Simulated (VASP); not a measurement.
# SiW3 (I4mm) in VASP: a series of runs

The runs below take SiW3 through single point, with PBEsol.

All numbers are computed with VASP 6.6.1; they aren't measurements. Logs are shortened: lines on timing, memory, paths and dates and some standing lists are left out, and cuts for length are marked.

## Step 1: The cell of the first run

The structure is tetragonal, space group I4mm (No. 107). Conventional cell: a = 5.154 Å, b = 5.154 Å, c = 5.154 Å, α = 90.00°, β = 90.00°, γ = 90.00°. Si (site symmetry 4mm) has 6 W at 2.48 to 2.68 Å within 3.3 Å. W (site symmetry 4mm) has 2 Si at 2.48 to 2.68 Å and 4 W at 2.58 Å within 3.3 Å. Within 3.4 Å of W (site symmetry 2mm) lie 4 W at 2.58 Å and 2 Si at 2.58 Å.

## Step 2: Single point, PBEsol

The input, INCAR:

```
SYSTEM = SiW3
  PREC = Accurate
  ENCUT = 520
  EDIFF = 1E-6
  ISMEAR = 0
  SIGMA = 0.15
  LREAL = .FALSE.
  LASPH = .TRUE.
  NELM = 60
  ALGO = Fast
  ISIF = 2
  LWAVE = .FALSE.
  LCHARG = .FALSE.
  GGA = PS
  NBANDS = 31
```

The input, KPOINTS:

```
regular mesh
0
G
  14 14 14
  0 0 0
```

The input, POSCAR:

```
SiW3
1.0
   -2.5771952861      2.5771952861      2.5771952861
    2.5771952861     -2.5771952861      2.5771952861
    2.5771952861      2.5771952861     -2.5771952861
Si W
1 3
Direct
    0.0194009357      0.0194009357      0.0000000000
    0.5000000000      0.5000000000      0.0000000000
    0.5000000000      0.0000000000      0.5000000000
    0.0000000000      0.5000000000      0.5000000000
```

Potentials or basis: VASP PAW PBE potentials, release 64 (Si, W_sv).

Launch:

```console
cat potpaw_PBE.64/Si/POTCAR potpaw_PBE.64/W_sv/POTCAR > POTCAR
mpirun -np 1 vasp_std > vasp.out
```

OUTCAR:

```text
SYSTEM = SiW3
   PREC = Accurate
   ENCUT = 520
   EDIFF = 1E-6
   ISMEAR = 0
   LREAL = .FALSE.
   LASPH = .TRUE.
   NELM = 60
   ISIF = 2
   GGA = PS

 ion  position               nearest neighbor table
   1  0.019  0.019  0.000-   2 2.48   3 2.58   4 2.58   4 2.58   3 2.58   2 2.68
   2  0.500  0.500  0.000-   1 2.48   3 2.58   4 2.58   3 2.58   4 2.58   1 2.68
   3  0.500  0.000  0.500-   2 2.58   4 2.58   2 2.58   4 2.58   1 2.58   1 2.58
   4  0.000  0.500  0.500-   2 2.58   3 2.58   2 2.58   3 2.58   1 2.58   1 2.58

  LATTYP: Found a body centered cubic cell.
 ALAT       =     5.1543905722

  Lattice vectors:

 A1 = (  -2.5771952861,   2.5771952861,   2.5771952861)
 A2 = (   2.5771952861,  -2.5771952861,   2.5771952861)
 A3 = (   2.5771952861,   2.5771952861,  -2.5771952861)

Analysis of symmetry for initial positions (statically):
=====================================================================
 Subroutine PRICEL returns:
 Original cell was already a primitive cell.

 Routine SETGRP: Setting up the symmetry group for a
 body centered cubic supercell.

 Subroutine GETGRP returns: Found  8 space group operations
 (whereof  8 operations were pure point group operations)
 out of a pool of 48 trial point group operations.

The static configuration has the point symmetry C_4v.

Analysis of symmetry for dynamics (positions and initial velocities):
=====================================================================
 Subroutine PRICEL returns:
 Original cell was already a primitive cell.

 Routine SETGRP: Setting up the symmetry group for a
 body centered cubic supercell.

 Subroutine GETGRP returns: Found  8 space group operations
 (whereof  8 operations were pure point group operations)
 out of a pool of 48 trial point group operations.

The dynamic configuration has the point symmetry C_4v.

 Subroutine INISYM returns: Found  8 space group operations
 (whereof  8 operations are pure point group operations),
 and found     1 'primitive' translations

----------------------------------------------------------------------------------------

                                     Primitive cell

  volume of cell :      68.4703

  direct lattice vectors                    reciprocal lattice vectors
    -2.577195286  2.577195286  2.577195286     0.000000000  0.194009357  0.194009357
     2.577195286 -2.577195286  2.577195286     0.194009357  0.000000000  0.194009357
     2.577195286  2.577195286 -2.577195286     0.194009357  0.194009357  0.000000000

  length of vectors
     4.463833177  4.463833177  4.463833177     0.274370664  0.274370664  0.274370664

  position of ions in fractional coordinates (direct lattice)
[... 88 lines left out ...]
   NFREE  =      0    steps in history (QN), initial steepest desc. (CG)
   ISIF   =      2    stress and relaxation
   ISYM   =      2    0-nonsym 1-usesym 2-fastsym
   POTIM  = 0.5000    time-step for ionic-motion
   TEBEG  =    0.0;   TEEND  =   0.0 temperature during run
   PSTRESS=    0.0 pullay stress
   NELECT =      46.0000    total number of electrons
   NUPDOWN=      -1.0000    fix difference up-down
   EMIN   =  10.00;   EMAX   =-10.00  energy-range for DOS
   EFERMI =   0.00;   METHOD = LEGACY
   ISMEAR =     0;   SIGMA  =   0.15  broadening in eV -4-tet -1-fermi 0-gaus
   EFERMI_NEDOS =   21; number of points for ismear=-14 and -15
   IALGO  =     68    algorithm
   IMIX   =      4    mixing-type and parameters
     AMIX     =   0.40;   BMIX     =  1.00
     AMIX_MAG =   1.60;   BMIX_MAG =  1.00
  volume/ion in A,a.u.               =      17.12       115.52
  Fermi-wavevector in a.u.,A,eV,Ry     =   1.433816  2.709520 27.971246  2.055829
  Thomas-Fermi vector in A             =   2.553293
   LORBIT       =      0    0 simple, 1 ext, 2 COOP (PROOUT), +10 PAW based schemes
   GGA     = PS    functional components
   LHFCALC =     F    Hartree Fock is set to
   AEXX    =    0.0000 exact exchange contribution
   IVDW    =     0    specifies the selected vdW correction
   LEPSILON=     F    determine dielectric tensor
   LRPA    =     F    only Hartree local field effects (RPA)
 non-spin polarized calculation
 RMM-DIIS sequential band-by-band and
 Gauss-broadening in eV      SIGMA  =   0.15
  energy-cutoff  :      520.00
  volume of cell :       68.47
 maximum number of plane-waves:      1878
 NGX is ok and might be reduce to    36

 number of electron      46.0000008 magnetization

 Free energy of the ion-electron system (eV)
  ---------------------------------------------------
  ext. energy  EPLUGINS =         0.00000000
  ---------------------------------------------------
  free energy    TOTEN  =       -41.67937500 eV

  energy without entropy =      -41.62686822  energy(sigma->0) =      -41.65312161

 E-fermi :   9.3357     XC(G=0): -12.5358

 val. band max:        9.3351678058   @ k =   0.5000   0.0714  -0.4286
 cond. band min:       9.3356679833   @ k =   0.2857   0.1429   0.1429
 fundamental gap:      0.0005001775
 Fermi energy:         9.3356524338

 k-point     1 :       0.0000    0.0000    0.0000
  band No.  band energies     occupation
      1     -64.5994      2.00000
      2     -64.4170      2.00000
      3     -64.4072      2.00000
      4     -29.4416      2.00000
      5     -29.4381      2.00000
      6     -29.4381      2.00000
[... 805 lines left out ...]
     30      12.6479      0.00000
     31      12.8041      0.00000

 [... further k-points ...]

------------------------ aborting loop because EDIFF is reached ----------------------------------------

  FORCE on cell =-STRESS in cart. coord.  units (eV):
  Direction    XX          YY          ZZ          XY          YZ          ZX
  --------------------------------------------------------------------------------------
  -------------------------------------------------------------------------------------
  Total        0.2109918      0.2109918      0.7688811      0.0000000     -0.0000000      0.0000000
  in kB        4.9371268      4.9371268     17.9915175      0.0000000     -0.0000000      0.0000000
  external PRESSURE =       9.2885904 kB  Pullay stress =       0.0000000 kB

 VOLUME and BASIS-vectors are now :
 -----------------------------------------------------------------------------
  energy-cutoff  :      520.00
  volume of cell :       68.47
      direct lattice vectors                 reciprocal lattice vectors
    -2.577195286  2.577195286  2.577195286     0.000000000  0.194009357  0.194009357
     2.577195286 -2.577195286  2.577195286     0.194009357  0.000000000  0.194009357
     2.577195286  2.577195286 -2.577195286     0.194009357  0.194009357  0.000000000

 POSITION                                       TOTAL-FORCE (eV/Angst)
 -----------------------------------------------------------------------------------
      0.00000      0.00000      0.10000         0.000000      0.000000     -0.611766
      0.00000      0.00000      2.57720         0.000000      0.000000      0.943844
      0.00000      2.57720      0.00000        -0.000000     -0.000000     -0.166039
      2.57720      0.00000      0.00000        -0.000000     -0.000000     -0.166039
 -----------------------------------------------------------------------------------
    total drift:                                0.000000      0.000000     -0.000079

  FREE ENERGIE OF THE ION-ELECTRON SYSTEM (eV)
  ---------------------------------------------------
  free  energy   TOTEN  =       -41.6793750028 eV

  energy  without entropy=      -41.6268682188  energy(sigma->0) =      -41.65312161
```

OSZICAR:

```text
N       E                     dE             d eps       ncg     rms          rms(c)
DAV:   1     0.536865256932E+03    0.53687E+03   -0.26936E+04 15192   0.163E+03
DAV:   2    -0.188034693542E+02   -0.55567E+03   -0.53839E+03 16355   0.506E+02
DAV:   3    -0.430443280141E+02   -0.24241E+02   -0.22859E+02 18480   0.103E+02
DAV:   4    -0.435643213303E+02   -0.51999E+00   -0.51522E+00 16886   0.149E+01
DAV:   5    -0.435732681718E+02   -0.89468E-02   -0.89428E-02 17797   0.204E+00    0.329E+01
RMM:   6    -0.418552456868E+02    0.17180E+01   -0.38136E+00 16220   0.103E+01    0.134E+01
RMM:   7    -0.416963091476E+02    0.15894E+00   -0.17026E+00 18362   0.627E+00    0.148E+00
RMM:   8    -0.416860368056E+02    0.10272E-01   -0.18537E-01 19157   0.224E+00    0.130E+00
RMM:   9    -0.416800240060E+02    0.60128E-02   -0.50111E-02 20670   0.112E+00    0.623E-01
RMM:  10    -0.416794188448E+02    0.60516E-03   -0.90184E-03 20895   0.528E-01    0.278E-01
RMM:  11    -0.416793443676E+02    0.74477E-04   -0.12902E-03 19270   0.260E-01    0.802E-02
RMM:  12    -0.416793891480E+02   -0.44780E-04   -0.37231E-04 20130   0.134E-01    0.879E-02
RMM:  13    -0.416793712062E+02    0.17942E-04   -0.16272E-04 18659   0.896E-02    0.107E-02
RMM:  14    -0.416793762080E+02   -0.50018E-05   -0.47426E-05 21095   0.426E-02    0.132E-02
RMM:  15    -0.416793748786E+02    0.13293E-05   -0.10514E-05 17488   0.207E-02    0.595E-03
RMM:  16    -0.416793750028E+02   -0.12413E-06   -0.13351E-06 12000   0.839E-03
   1 F= -.41679375E+02 E0= -.41653122E+02  d E =-.525068E-01
```

Wall time 26 min (1 thread of Intel Xeon 8259CL, shared host); peak memory 0.49 GiB.

What came out:

```
Free energy            : -41.6794 eV
Pressure               : 0.9 GPa
Largest force          : 0.944 eV/Å
Band gap on the k mesh : zero (bands 23 and 24 overlap by 1.73 eV)
```

Forces on the atoms (eV/Å):
```
Si   0.000  0.000 -0.612
W    0.000  0.000  0.944
W    0.000  0.000 -0.166
W    0.000  0.000 -0.166
```

Levels at points of the mesh, in eV from the Fermi level:
```
           k point  band 21  band 22  band 23  band 24  band 25  band 26
(0.00, 0.00, 0.00)    -0.28    -0.28     0.46     0.60     2.00     2.00
(0.50, 0.00, 0.00)    -1.06    -0.47    -0.42    -0.35    -0.25     0.78
(0.00, 0.00, 0.50)    -1.06    -0.46    -0.44    -0.35    -0.25     0.78
(0.50, 0.50, 0.50)    -2.73    -2.73     0.00     0.02     1.16     1.16
```

Caveat: the cell differs from its parent crystal (all Si atoms moved -0.100 Å, as atom 1 towards its neighbour atom 2 (W) at 2.577 Å); the PAW data sets were made with another functional, which shifts forces and pressure a little; spin-orbit coupling is left out, which moves the levels of the heavy elements.

## Step 3: Single point, PBEsol

The input, INCAR:

```
  ALGO = Fast
  EDIFF = 1E-6
  ENCUT = 520
  GGA = PS
  ISIF = 2
  ISMEAR = 0
  LASPH = True
  LCHARG = False
  LREAL = False
  LWAVE = False
  NBANDS = 31
  NELM = 80
  PREC = Accurate
  SIGMA = 0.15
```

The input, KPOINTS:

```
k-points
0
Gamma
  14 14 14
```

Changes to POSCAR since step 2:

```diff
@@ -8,3 +8,3 @@
 Direct
-    0.0194009357      0.0194009357      0.0000000000
+   -0.0145507018     -0.0145507018      0.0000000000
     0.5000000000      0.5000000000      0.0000000000
```

Potentials or basis: VASP PAW PBE potentials, release 64 (Si, W_sv).

Launch:

```console
cat potpaw_PBE.64/Si/POTCAR potpaw_PBE.64/W_sv/POTCAR > POTCAR
mpirun -np 1 vasp_std > vasp.out
```

Wall time 26 min (1 thread of Intel Xeon 8259CL, shared host); peak memory 0.49 GiB.

Results (log left out):

```
Free energy            : -41.6926 eV
Pressure               : 0.8 GPa
Largest force          : 0.698 eV/Å
Band gap on the k mesh : zero (bands 23 and 24 overlap by 1.73 eV)
```

Forces on the atoms (eV/Å):
```
Si   0.000  0.000  0.447
W    0.000  0.000 -0.698
W    0.000  0.000  0.125
W    0.000  0.000  0.125
```

Stress tensor (GPa, compression positive):
```
0.52 0.00 0.00
0.00 0.52 0.00
0.00 0.00 1.25
```

Levels at points of the mesh, in eV from the Fermi level:
```csv
k point,band 20,band 21,band 22,band 23,band 24,band 25,band 26,band 27
"(0.00, 0.00, 0.00)",-0.37,-0.29,-0.29,0.46,0.54,2.00,2.00,2.00
"(0.50, 0.00, 0.00)",-1.70,-1.06,-0.47,-0.43,-0.35,-0.25,0.78,1.84
"(0.00, 0.00, 0.50)",-1.70,-1.06,-0.46,-0.43,-0.35,-0.25,0.78,1.72
"(0.50, 0.50, 0.50)",-2.78,-2.75,-2.75,0.00,0.02,1.16,1.16,1.16
```

Caveat: the cell differs from its parent crystal (all Si atoms moved +0.075 Å, as atom 1 towards its neighbour atom 2 (W) at 2.577 Å); the PAW data sets were made with another functional, which shifts forces and pressure a little; spin-orbit coupling is left out, which moves the levels of the heavy elements.

## Step 4: Single point, PBEsol

The input, INCAR:

```
SYSTEM = SiW3
ALGO = Fast ; EDIFF = 1E-7
ENCUT = 520 ; GGA = PS
ISIF = 2 ; ISMEAR = 0
LASPH = .True. ; LCHARG = .False.
LREAL = .False. ; LWAVE = .False.
NBANDS = 31 ; NELM = 80
PREC = Accurate ; SIGMA = 0.15
```

The input, KPOINTS:

```
k-points
0
Gamma
  14 14 14
  0 0 0
```

Changes to POSCAR since step 3:

```diff
@@ -8,3 +8,3 @@
 Direct
-   -0.0145507018     -0.0145507018      0.0000000000
+    0.0097004678      0.0097004678      0.0000000000
     0.5000000000      0.5000000000      0.0000000000
```

Launch:

```console
cat potpaw_PBE.64/Si/POTCAR potpaw_PBE.64/W_sv/POTCAR > POTCAR
mpirun -np 1 vasp_std > vasp.out
```

It took 23 min on 1 thread of Intel Xeon 8259CL, shared host; peak memory 0.49 GiB.

The run converged. Its results:

```
Free energy            : -41.7018 eV
Pressure               : 0.6 GPa
Largest force          : 0.460 eV/Å
Band gap on the k mesh : zero (bands 23 and 24 overlap by 1.73 eV)
```

Forces on the atoms (eV/Å):
```
Si   0.000  0.000 -0.292
W    0.000  0.000  0.460
W    0.000  0.000 -0.084
W    0.000  0.000 -0.084
```

Stress tensor (GPa, compression positive):
```
0.53 0.00 0.00
0.00 0.53 0.00
0.00 0.00 0.85
```

Levels at points of the mesh, in eV from the Fermi level:
```tsv
k point	band 20	band 21	band 22	band 23	band 24	band 25	band 26	band 27
(0.00, 0.00, 0.00)	-0.34	-0.30	-0.30	0.45	0.49	2.00	2.00	2.00
(0.50, 0.00, 0.00)	-1.71	-1.06	-0.46	-0.43	-0.35	-0.25	0.78	1.84
(0.00, 0.00, 0.50)	-1.70	-1.06	-0.46	-0.43	-0.35	-0.25	0.78	1.80
(0.50, 0.50, 0.50)	-2.78	-2.77	-2.77	0.01	0.01	1.16	1.16	1.16
```

Caveat: the cell differs from its parent crystal (all Si atoms moved -0.050 Å, as atom 1 towards its neighbour atom 2 (W) at 2.577 Å); the PAW data sets were made with another functional, which shifts forces and pressure a little; spin-orbit coupling is left out, which moves the levels of the heavy elements.

## Step 5: Overview

```csv
cell,further INCAR settings,gap on the mesh (eV),pressure (GPa),largest force (eV/Å)
"as given, atomic positions A",ALGO = Fast; EDIFF = 1e-06; NBANDS = 31,none,0.9,0.94
"as given, atomic positions B",ALGO = Fast; EDIFF = 1e-06; NBANDS = 31,none,0.8,0.70
"as given, atomic positions C",ALGO = Fast; EDIFF = 1e-07; NBANDS = 31,none,0.6,0.46
```

Alike in all rows: task single point; level PBEsol; potentials or basis VASP PAW PBE potentials, release 64 (Si, W_sv); no spin polarisation; k mesh 14 × 14 × 14; cutoff (eV) 520; smearing gaussian 0.15 eV.

Caveats: the PAW data sets were made with another functional, which shifts forces and pressure a little; spin-orbit coupling is left out, which moves the levels of the heavy elements.

Absolute energies hang on the potentials; compare differences alone.
